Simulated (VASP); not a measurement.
# Cd (R-3m) in VASP: single point with PBEsol

Aim: the single point of Cd with PBEsol.

Program: VASP 6.6.1. These are calculated values, not measurements. Logs are shortened: lines on timing, memory, paths and dates and some standing lists are left out, and cuts for length are marked.

### Step 1. The cell of the first run

Symmetry: R-3m, No. 166, trigonal system. The conventional cell has a = 3.272 Å, b = 3.272 Å, c = 6.915 Å, α = 90.00°, β = 90.00°, γ = 120.00°. Within 3.9 Å of Cd (site symmetry -3m) lie 12 Cd at 2.98 to 3.27 Å.

### Step 2. Single point, PBEsol

File INCAR:

```
ALGO = Normal
EDIFF = 1E-6
ENCUT = 500
GGA = PS
GGA_COMPAT = F
ISIF = 2
ISMEAR = 0
LASPH = T
LCHARG = F
LREAL = F
LWAVE = F
NBANDS = 19
NELM = 120
PREC = Accurate
SIGMA = 0.1
```

File KPOINTS:

```
k-points
0
Gamma
  6 6 6
```

File POSCAR:

```
Cd
1.0
    1.6357964614      0.9444275273      4.6097612019
   -1.6357964614      0.9444275273      4.6097612019
    0.0000000000     -1.8888550547      4.6097612019
Cd
2
Direct
    0.2499624834      0.2499624834      0.2499624834
    0.7500375166      0.7500375166      0.7500375166
```

Potentials or basis: VASP PAW PBE potentials, release 64 (Cd).

Command:

```sh
cat potpaw_PBE.64/Cd/POTCAR > POTCAR
mpirun -np 1 vasp_std > vasp.out
```

OUTCAR:

```text
EDIFF = 1E-6
   ENCUT = 500
   GGA = PS
   ISIF = 2
   ISMEAR = 0
   LASPH = T
   LREAL = F
   NELM = 120
   PREC = Accurate

 ion  position               nearest neighbor table
   1  0.250  0.250  0.250-   2 2.98   2 2.98   2 2.98   2 2.98   2 2.98   2 2.98
   2  0.750  0.750  0.750-   1 2.98   1 2.98   1 2.98   1 2.98   1 2.98   1 2.98

  LATTYP: Found a trigonal (rhomboedric) cell.
 ALAT       =     4.9817338102
 COS(alpha) =     0.7843609111

  Lattice vectors:

 A1 = (   1.6357964614,   0.9444275273,   4.6097612019)
 A2 = (  -1.6357964614,   0.9444275273,   4.6097612019)
 A3 = (   0.0000000000,  -1.8888550547,   4.6097612019)

Analysis of symmetry for initial positions (statically):
=====================================================================
 Subroutine PRICEL returns:
 Original cell was already a primitive cell.

 Routine SETGRP: Setting up the symmetry group for a
 trigonal (rhombohedral) supercell.

 Subroutine GETGRP returns: Found 12 space group operations
 (whereof 12 operations were pure point group operations)
 out of a pool of 12 trial point group operations.

The static configuration has the point symmetry D_3d.

Analysis of symmetry for dynamics (positions and initial velocities):
=====================================================================
 Subroutine PRICEL returns:
 Original cell was already a primitive cell.

 Routine SETGRP: Setting up the symmetry group for a
 trigonal (rhombohedral) supercell.

 Subroutine GETGRP returns: Found 12 space group operations
 (whereof 12 operations were pure point group operations)
 out of a pool of 12 trial point group operations.

The dynamic configuration has the point symmetry D_3d.

 Subroutine INISYM returns: Found 12 space group operations
 (whereof 12 operations are pure point group operations),
 and found     1 'primitive' translations

----------------------------------------------------------------------------------------

                                     Primitive cell

  volume of cell :      42.7295

  direct lattice vectors                    reciprocal lattice vectors
     1.635796461  0.944427527  4.609761202     0.305661500  0.176473749  0.072310326
    -1.635796461  0.944427527  4.609761202    -0.305661500  0.176473749  0.072310326
     0.000000000 -1.888855055  4.609761202     0.000000000 -0.352947499  0.072310326

  length of vectors
[... 79 lines left out ...]
   LASPH  =      T    aspherical Exc in radial PAW
   ENCUT  =  500.0 eV  36.75 Ry    6.06 a.u.   9.08  9.08  9.08*2*pi/ulx,y,z
   NELM   =    120;   NELMIN=  2; NELMDL= -5     # of ELM steps
   EDIFF  = 0.1E-05   stopping-criterion for ELM
   LREAL  =      F    real-space projection
   EDIFFG = 0.1E-04   stopping-criterion for IOM
   NSW    =      0    number of steps for IOM
   IBRION =     -1    ionic relax: 0-MD 1-quasi-New 2-CG
   NFREE  =      0    steps in history (QN), initial steepest desc. (CG)
   ISIF   =      2    stress and relaxation
   ISYM   =      2    0-nonsym 1-usesym 2-fastsym
   POTIM  = 0.5000    time-step for ionic-motion
   TEBEG  =    0.0;   TEEND  =   0.0 temperature during run
   PSTRESS=    0.0 pullay stress
   NELECT =      24.0000    total number of electrons
   NUPDOWN=      -1.0000    fix difference up-down
   EMIN   =  10.00;   EMAX   =-10.00  energy-range for DOS
   EFERMI =   0.00;   METHOD = LEGACY
   ISMEAR =     0;   SIGMA  =   0.10  broadening in eV -4-tet -1-fermi 0-gaus
   EFERMI_NEDOS =   21; number of points for ismear=-14 and -15
   IALGO  =     38    algorithm
   IMIX   =      4    mixing-type and parameters
     AMIX     =   0.40;   BMIX     =  1.00
     AMIX_MAG =   1.60;   BMIX_MAG =  1.00
  volume/ion in A,a.u.               =      21.36       144.18
  Fermi-wavevector in a.u.,A,eV,Ry     =   1.350733  2.552515 24.823538  1.824479
  Thomas-Fermi vector in A             =   2.478213
   LORBIT       =      0    0 simple, 1 ext, 2 COOP (PROOUT), +10 PAW based schemes
   GGA     = PS    functional components
   LHFCALC =     F    Hartree Fock is set to
   AEXX    =    0.0000 exact exchange contribution
   IVDW    =     0    specifies the selected vdW correction
   LEPSILON=     F    determine dielectric tensor
   LRPA    =     F    only Hartree local field effects (RPA)
 non-spin polarized calculation
 Gauss-broadening in eV      SIGMA  =   0.10
  energy-cutoff  :      500.00
  volume of cell :       42.73
 maximum number of plane-waves:      1100
   NGX = 19   NGY = 19   NGZ = 19

 number of electron      23.9999993 magnetization

 Free energy of the ion-electron system (eV)
  ---------------------------------------------------
  ext. energy  EPLUGINS =         0.00000000
  ---------------------------------------------------
  free energy    TOTEN  =        -2.35679920 eV

  energy without entropy =       -2.34968295  energy(sigma->0) =       -2.35324107

 E-fermi :   2.4772     XC(G=0): -11.2653

 val. band max:        2.4537223518   @ k =  -0.3333   0.1667  -0.0000
 cond. band min:       2.8990061141   @ k =   0.3333  -0.0000   0.0000
 fundamental gap:      0.4452837622
 Fermi energy:         2.4772068629

 k-point     1 :       0.0000    0.0000    0.0000
  band No.  band energies     occupation
      1      -6.8938      2.00000
      2      -6.5929      2.00000
      3      -6.5929      2.00000
      4      -6.3999      2.00000
      5      -6.3999      2.00000
      6      -6.2733      2.00000
[... 505 lines left out ...]
      6      -5.8872      2.00000
[... 11 lines left out ...]
     18      14.2335      0.00000
     19      15.9691      0.00000

 [... further k-points ...]

------------------------ aborting loop because EDIFF is reached ----------------------------------------

  FORCE on cell =-STRESS in cart. coord.  units (eV):
  Direction    XX          YY          ZZ          XY          YZ          ZX
  --------------------------------------------------------------------------------------
  -------------------------------------------------------------------------------------
  Total        0.1141664      0.1141664      0.0760011      0.0000000     -0.0000000      0.0000000
  in kB        4.2807641      4.2807641      2.8497261      0.0000000     -0.0000000      0.0000000
  external PRESSURE =       3.8037514 kB  Pullay stress =       0.0000000 kB

 VOLUME and BASIS-vectors are now :
 -----------------------------------------------------------------------------
  energy-cutoff  :      500.00
  volume of cell :       42.73
      direct lattice vectors                 reciprocal lattice vectors
     1.635796461  0.944427527  4.609761202     0.305661500  0.176473749  0.072310326
    -1.635796461  0.944427527  4.609761202    -0.305661500  0.176473749  0.072310326
     0.000000000 -1.888855055  4.609761202     0.000000000 -0.352947499  0.072310326

 POSITION                                       TOTAL-FORCE (eV/Angst)
 -----------------------------------------------------------------------------------
      0.00000     -0.00000      3.45680         0.000000     -0.000000      0.005523
      0.00000     -0.00000     10.37248         0.000000      0.000000     -0.005523
 -----------------------------------------------------------------------------------
    total drift:                                0.000000     -0.000000      0.000000

  FREE ENERGIE OF THE ION-ELECTRON SYSTEM (eV)
  ---------------------------------------------------
  free  energy   TOTEN  =        -2.3567991964 eV

  energy  without entropy=       -2.3496829500  energy(sigma->0) =       -2.35324107
```

stdout:

```text
POSCAR found type information on POSCAR Cd
 POSCAR found :  1 types and       2 ions
 scaLAPACK will be used
 -----------------------------------------------------------------------------
|                                                                             |
|                                                                             |
|     You enforced a specific xc type in the INCAR file but a different       |
|     I HOPE YOU KNOW WHAT YOU ARE DOING!                                     |
|                                                                             |
 -----------------------------------------------------------------------------

 LDA part: xc-table for (Slater+PW92), standard interpolation
 POSCAR, INCAR and KPOINTS ok, starting setup
 FFT: planning ... GRIDC
 FFT: planning ... GRID_SOFT
 FFT: planning ... GRID
 WAVECAR not read
 entering main loop
```

Wall time 23 s (1 thread of Intel Xeon 8481C, shared host); peak memory 0.2 GiB.

What came out:

* Free energy: -2.3568 eV
* Pressure: 0.4 GPa
* Largest force: 0.006 eV/Å
* Band gap on the k mesh: zero (bands 12 and 13 overlap by 1.84 eV)

Forces in eV/Å, atoms in the order of the input:
```
Cd   0.000  0.000  0.006
Cd   0.000  0.000 -0.006
```

Stress tensor (GPa, compression positive):
```
0.43 0.00 0.00
0.00 0.43 0.00
0.00 0.00 0.28
```

Caveat: the k points lie up to 0.38 Å⁻¹ apart, too coarse for converged energies and pressures of a metal; the PAW data sets were made with another functional, which shifts forces and pressure a little.

The gap in the log of VASP goes by the Fermi energy; the results here count the filled bands.